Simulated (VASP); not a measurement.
# Gd (Im-3m) in VASP: a series of runs

Runs on Gd. Level: PBE. Tasks: single point.

Program: VASP 6.6.1. These are calculated values, not measurements. Logs are shortened: lines on timing, memory, paths and dates and some standing lists are left out, and cuts for length are marked.

**1. The cell of the first run**

The structure is cubic, space group Im-3m (No. 229). The conventional cell has a = 4.057 Å, b = 4.057 Å, c = 4.057 Å, α = 90.00°, β = 90.00°, γ = 90.00°. Gd (site symmetry m-3m) has 14 Gd at 3.51 to 4.06 Å within 4.6 Å.

This isn't the form of Gd at room conditions, which is hcp.

**2. Single point, PBE, collinear spin, ferromagnetic start**

INCAR reads:

```
  ALGO = Normal
  EDIFF = 1E-7
  ENCUT = 520
  GGA = PE
  ISIF = 2
  ISMEAR = -1
  ISPIN = 2
  LASPH = True
  LCHARG = True
  LELF = True
  LMAXMIX = 6
  LORBIT = 11
  LREAL = False
  LVHAR = True
  LWAVE = False
  MAGMOM = 7
  NBANDS = 19
  NELM = 150
  PREC = Accurate
  SIGMA = 0.08
```

KPOINTS reads:

```
k-points
0
Gamma
  15 15 15
```

POSCAR reads:

```
Gd
1.0
   -2.0282941076      2.0282941076      2.0282941076
    2.0282941076     -2.0282941076      2.0282941076
    2.0282941076      2.0282941076     -2.0282941076
Gd
1
Direct
    0.0000000000      0.0000000000      0.0000000000
```

Potentials or basis: VASP PAW PBE potentials, release 64 (Gd).

Started as:

```
$ cat potpaw_PBE.64/Gd/POTCAR > POTCAR
$ mpirun -np 1 vasp_std > vasp.out
```

OUTCAR:

```text
EDIFF = 1E-7
   ENCUT = 520
   GGA = PE
   ISIF = 2
   ISMEAR = -1
   ISPIN = 2
   LASPH = True
   LORBIT = 11
   LREAL = False
   NELM = 150
   PREC = Accurate

 ion  position               nearest neighbor table
   1  0.000  0.000  0.000-

  LATTYP: Found a body centered cubic cell.
 ALAT       =     4.0565882152

  Lattice vectors:

 A1 = (  -2.0282941076,   2.0282941076,   2.0282941076)
 A2 = (   2.0282941076,  -2.0282941076,   2.0282941076)
 A3 = (   2.0282941076,   2.0282941076,  -2.0282941076)

Analysis of symmetry for initial positions (statically):
=====================================================================
 Subroutine PRICEL returns:
 Original cell was already a primitive cell.

 Routine SETGRP: Setting up the symmetry group for a
 body centered cubic supercell.

 Subroutine GETGRP returns: Found 48 space group operations
 (whereof 48 operations were pure point group operations)
 out of a pool of 48 trial point group operations.

The static configuration has the point symmetry O_h .

Analysis of symmetry for dynamics (positions and initial velocities):
=====================================================================
 Subroutine PRICEL returns:
 Original cell was already a primitive cell.

 Routine SETGRP: Setting up the symmetry group for a
 body centered cubic supercell.

 Subroutine GETGRP returns: Found 48 space group operations
 (whereof 48 operations were pure point group operations)
 out of a pool of 48 trial point group operations.

The dynamic configuration has the point symmetry O_h .

Analysis of structural, dynamic, and magnetic symmetry:
=====================================================================
 Subroutine PRICEL returns:
 Original cell was already a primitive cell.

 Routine SETGRP: Setting up the symmetry group for a
 body centered cubic supercell.

 Subroutine GETGRP returns: Found 48 space group operations
 (whereof 48 operations were pure point group operations)
 out of a pool of 48 trial point group operations.

The overall configuration has the point symmetry O_h .

 Subroutine INISYM returns: Found 48 space group operations
 (whereof 48 operations are pure point group operations),
 and found     1 'primitive' translations

----------------------------------------------------------------------------------------

                                     Primitive cell

  volume of cell :      33.3774

  direct lattice vectors                    reciprocal lattice vectors
    -2.028294108  2.028294108  2.028294108     0.000000000  0.246512573  0.246512573
     2.028294108 -2.028294108  2.028294108     0.246512573  0.000000000  0.246512573
     2.028294108  2.028294108 -2.028294108     0.246512573  0.246512573  0.000000000

  length of vectors
     3.513108447  3.513108447  3.513108447     0.348621425  0.348621425  0.348621425

  position of ions in fractional coordinates (direct lattice)
     0.000000000  0.000000000  0.000000000

  ion indices of the primitive-cell ions
   primitive index   ion index
                 1           1

----------------------------------------------------------------------------------------

 KPOINTS: k-points

Automatic generation of k-mesh.
 Grid dimensions read from file:
 generate k-points for:   15   15   15

 Generating k-lattice:

  Cartesian coordinates                     Fractional coordinates (reciprocal lattice)
     0.000000000  0.016434172  0.016434172     0.066666667  0.000000000  0.000000000
     0.016434172  0.000000000  0.016434172     0.000000000  0.066666667  0.000000000
     0.016434172  0.016434172  0.000000000     0.000000000  0.000000000  0.066666667

  Length of vectors
     0.023241428  0.023241428  0.023241428

  Shift w.r.t. Gamma in fractional coordinates (k-lattice)
     0.000000000  0.000000000  0.000000000

 Subroutine IBZKPT returns following result:
 ===========================================

 Found    120 irreducible k-points:

 Following reciprocal coordinates:
            Coordinates               Weight
  0.000000  0.000000  0.000000      1.000000
  0.066667  0.000000  0.000000     12.000000
  0.133333  0.000000  0.000000     12.000000
  0.200000  0.000000  0.000000     12.000000
  0.266667  0.000000  0.000000     12.000000
  0.333333  0.000000  0.000000     12.000000
[... 16 lines left out ...]
  0.333333  0.200000  0.000000     48.000000
  0.400000  0.200000 -0.000000     24.000000
 [... further k-points ...]
   k-points           NKPTS =    120   k-points in BZ     NKDIM =    120   number of bands    NBANDS=     19
   number of dos      NEDOS =    301   number of ions     NIONS =      1
   total plane-waves  NPLWV =  21952
   dimension x,y,z NGX =    28 NGY =   28 NGZ =   28
   dimension x,y,z NGXF=    56 NGYF=   56 NGZF=   56
   ions per type =               1
   NGX,Y,Z   is equivalent  to a cutoff of  13.25, 13.25, 13.25 a.u.
   NGXF,Y,Z  is equivalent  to a cutoff of  26.50, 26.50, 26.50 a.u.
 SYSTEM =  unknown system
   PREC   = accura    normal or accurate (medium, high low for compatibility)
   ISTART =      0    job   : 0-new  1-cont  2-samecut
   ICHARG =      2    charge: 1-file 2-atom 10-const
   ISPIN  =      2    spin polarized calculation?
   LNONCOLLINEAR =      F non collinear calculations
   LSORBIT =      F    spin-orbit coupling
   LASPH  =      T    aspherical Exc in radial PAW
   ENCUT  =  520.0 eV  38.22 Ry    6.18 a.u.   6.53  6.53  6.53*2*pi/ulx,y,z
   NELM   =    150;   NELMIN=  2; NELMDL= -5     # of ELM steps
   EDIFF  = 0.1E-06   stopping-criterion for ELM
   LREAL  =      F    real-space projection
   EDIFFG = 0.1E-05   stopping-criterion for IOM
   NSW    =      0    number of steps for IOM
   IBRION =     -1    ionic relax: 0-MD 1-quasi-New 2-CG
   NFREE  =      0    steps in history (QN), initial steepest desc. (CG)
   ISIF   =      2    stress and relaxation
   ISYM   =      2    0-nonsym 1-usesym 2-fastsym
   POTIM  = 0.5000    time-step for ionic-motion
   TEBEG  =    0.0;   TEEND  =   0.0 temperature during run
   PSTRESS=    0.0 pullay stress
   NELECT =      18.0000    total number of electrons
   NUPDOWN=      -1.0000    fix difference up-down
   EMIN   =  10.00;   EMAX   =-10.00  energy-range for DOS
   EFERMI =   0.00;   METHOD = LEGACY
   ISMEAR =    -1;   SIGMA  =   0.08  broadening in eV -4-tet -1-fermi 0-gaus
   EFERMI_NEDOS =   21; number of points for ismear=-14 and -15
   IALGO  =     38    algorithm
   IMIX   =      4    mixing-type and parameters
     AMIX     =   0.40;   BMIX     =  1.00
     AMIX_MAG =   1.60;   BMIX_MAG =  1.00
  volume/ion in A,a.u.               =      33.38       225.24
  Fermi-wavevector in a.u.,A,eV,Ry     =   1.332544  2.518142 24.159488  1.775672
  Thomas-Fermi vector in A             =   2.461470
   LORBIT       =     11    0 simple, 1 ext, 2 COOP (PROOUT), +10 PAW based schemes
   GGA     = PE    functional components
   LHFCALC =     F    Hartree Fock is set to
   AEXX    =    0.0000 exact exchange contribution
   IVDW    =     0    specifies the selected vdW correction
   LEPSILON=     F    determine dielectric tensor
   LRPA    =     F    only Hartree local field effects (RPA)
 spin polarized calculation
  energy-cutoff  :      520.00
  volume of cell :       33.38
 maximum number of plane-waves:       935
 NGX is ok and might be reduce to    28

 number of electron      18.0000009 magnetization       7.6257758

 Free energy of the ion-electron system (eV)
  ---------------------------------------------------
  ext. energy  EPLUGINS =         0.00000000
  ---------------------------------------------------
  free energy    TOTEN  =       -11.63532440 eV

  energy without entropy =      -11.58675239  energy(sigma->0) =      -11.61103839

 E-fermi :   2.9341     XC(G=0):  -9.9347

 val. band max:        2.9179633094   @ k =  -0.4667  -0.4667   0.1333
 cond. band min:       2.9341570431   @ k =  -0.4000   0.4667   0.0667
 fundamental gap:      0.0161937337
 Fermi energy:         2.9341290994

 spin component 1

 k-point     1 :       0.0000    0.0000    0.0000
  band No.  band energies     occupation
      1     -42.3591      1.00000
      2     -19.3934      1.00000
      3     -19.3934      1.00000
      4     -19.3934      1.00000
      5      -2.1300      1.00000
      6      -1.9517      1.00000
[... 11 lines left out ...]
     18      13.3029      0.00000
     19      13.3029      0.00000

 k-point     2 :       0.0667    0.0000    0.0000
  band No.  band energies     occupation
      1     -42.3563      1.00000
      2     -19.4249      1.00000
      3     -19.4032      1.00000
      4     -19.3935      1.00000
      5      -2.0039      1.00000
      6      -1.9500      1.00000
[... 476 lines left out ...]
 k-point    24 :       0.4000    0.2000   -0.0000
  band No.  band energies     occupation
      1     -42.2892      1.00000
      2     -19.9911      1.00000
      3     -19.7099      1.00000
      4     -19.4623      1.00000
      5      -1.9355      1.00000
      6      -1.9204      1.00000
[... 11 lines left out ...]
     18       9.9692      0.00000
     19      12.4053      0.00000

 [... further k-points ...]

 spin component 2

 k-point     1 :       0.0000    0.0000    0.0000
  band No.  band energies     occupation
      1     -39.1168      1.00000
      2     -16.9884      1.00000
      3     -16.9884      1.00000
      4     -16.9884      1.00000
      5      -1.2420      1.00000
      6       3.3288      0.00715
[... 11 lines left out ...]
     18      14.2568      0.00000
     19      14.2568      0.00000

 k-point     2 :       0.0667    0.0000    0.0000
  band No.  band energies     occupation
      1     -39.1133      1.00000
      2     -17.0270      1.00000
      3     -16.9999      1.00000
      4     -16.9887      1.00000
      5      -1.1093      1.00000
      6       3.3220      0.00778
[... 476 lines left out ...]
 k-point    24 :       0.4000    0.2000   -0.0000
  band No.  band energies     occupation
      1     -39.0290      1.00000
      2     -17.7095      1.00000
      3     -17.3677      1.00000
      4     -17.0729      1.00000
      5       2.1970      0.99990
      6       3.2618      0.01637
[... 11 lines left out ...]
     18      11.4184      0.00000
     19      13.5361      0.00000

 [... further k-points ...]
[... 5 lines left out ...]
  --------------------------------------------------------------------------------------
  -------------------------------------------------------------------------------------
  Total       -0.0089167     -0.0089167     -0.0089167      0.0000000     -0.0000000     -0.0000000
  in kB       -0.4280191     -0.4280191     -0.4280191      0.0000000     -0.0000000     -0.0000000
  external PRESSURE =      -0.4280191 kB  Pullay stress =       0.0000000 kB

 VOLUME and BASIS-vectors are now :
 -----------------------------------------------------------------------------
  energy-cutoff  :      520.00
  volume of cell :       33.38
      direct lattice vectors                 reciprocal lattice vectors
    -2.028294108  2.028294108  2.028294108     0.000000000  0.246512573  0.246512573
     2.028294108 -2.028294108  2.028294108     0.246512573  0.000000000  0.246512573
     2.028294108  2.028294108 -2.028294108     0.246512573  0.246512573  0.000000000

 POSITION                                       TOTAL-FORCE (eV/Angst)
 -----------------------------------------------------------------------------------
      0.00000      0.00000      0.00000        -0.000000      0.000000     -0.000000
 -----------------------------------------------------------------------------------
    total drift:                                0.000000      0.000000      0.000000

  FREE ENERGIE OF THE ION-ELECTRON SYSTEM (eV)
  ---------------------------------------------------
  free  energy   TOTEN  =       -11.6353244038 eV

  energy  without entropy=      -11.5867523851  energy(sigma->0) =      -11.61103839

 total charge

# of ion       s       p       d       f       tot
--------------------------------------------------
    1        2.071   5.562   0.579   6.988  15.200

 magnetization (x)

# of ion       s       p       d       f       tot
--------------------------------------------------
    1        0.002  -0.057   0.238   6.812   6.995
```

It took 3.2 min on 1 thread of AMD EPYC 9R45 (Zen 5), shared host; peak memory 0.25 GiB.

Results:

```
Free energy                                           : -11.6353 eV
Pressure                                              : 0.0 GPa
Net moment                                            : 7.63 μB per cell
Site moments                                          : Gd +7.00 μB
Valence electrons inside the program's atomic spheres : Gd 15.20
```

Levels at points of the mesh, in eV from the Fermi level:
Spin up:
| k point | band 10 | band 11 | band 12 | band 13 | band 14 | band 15 | band 16 | band 17 |
| --- | --- | --- | --- | --- | --- | --- | --- | --- |
| (0.00, 0.00, 0.00) | -4.76 | -4.76 | -4.74 | 1.30 | 1.30 | 1.30 | 3.51 | 3.51 |
Spin down:
| k point | band 2 | band 3 | band 4 | band 5 | band 6 | band 7 | band 8 | band 9 |
| --- | --- | --- | --- | --- | --- | --- | --- | --- |
| (0.00, 0.00, 0.00) | -19.92 | -19.92 | -19.92 | -4.18 | 0.39 | 0.39 | 0.39 | 0.69 |

Caveat: spin-orbit coupling is left out, which moves the levels of the heavy elements; semilocal functionals describe open f shells poorly, which spoils levels, moments and volumes. The state reached can hang on the start; a lower one may exist.

**3. Single point, PBE, collinear spin, ferromagnetic start**

INCAR is that of step 2.

KPOINTS is that of step 2.

POSCAR is that of step 2.

Potentials or basis: VASP PAW PBE potentials, release 64 (Gd).

Started as:

```
$ cat potpaw_PBE.64/Gd/POTCAR > POTCAR
$ mpirun -np 1 vasp_std > vasp.out
```

It took 4 min on 1 thread of AMD EPYC 9R45 (Zen 5), shared host; peak memory 0.25 GiB.

Results (log left out):

| Item | Value |
| --- | --- |
| Free energy | -11.6353 eV |
| Pressure | 0.0 GPa |
| Net moment | 7.63 μB per cell |
| Site moments | Gd +7.00 μB |
| Valence electrons inside the program's atomic spheres | Gd 15.20 |

Levels at points of the mesh, in eV from the Fermi level:
Spin up:
| k point | band 9 | band 10 | band 11 | band 12 | band 13 | band 14 | band 15 | band 16 | band 17 | band 18 |
| --- | --- | --- | --- | --- | --- | --- | --- | --- | --- | --- |
| (0.00, 0.00, 0.00) | -4.76 | -4.76 | -4.76 | -4.74 | 1.30 | 1.30 | 1.30 | 3.51 | 3.51 | 10.37 |
Spin down:
| k point | band 2 | band 3 | band 4 | band 5 | band 6 | band 7 | band 8 | band 9 |
| --- | --- | --- | --- | --- | --- | --- | --- | --- |
| (0.00, 0.00, 0.00) | -19.92 | -19.92 | -19.92 | -4.18 | 0.39 | 0.39 | 0.39 | 0.69 |

Caveat: spin-orbit coupling is left out, which moves the levels of the heavy elements; semilocal functionals describe open f shells poorly, which spoils levels, moments and volumes. The state reached can hang on the start; a lower one may exist.
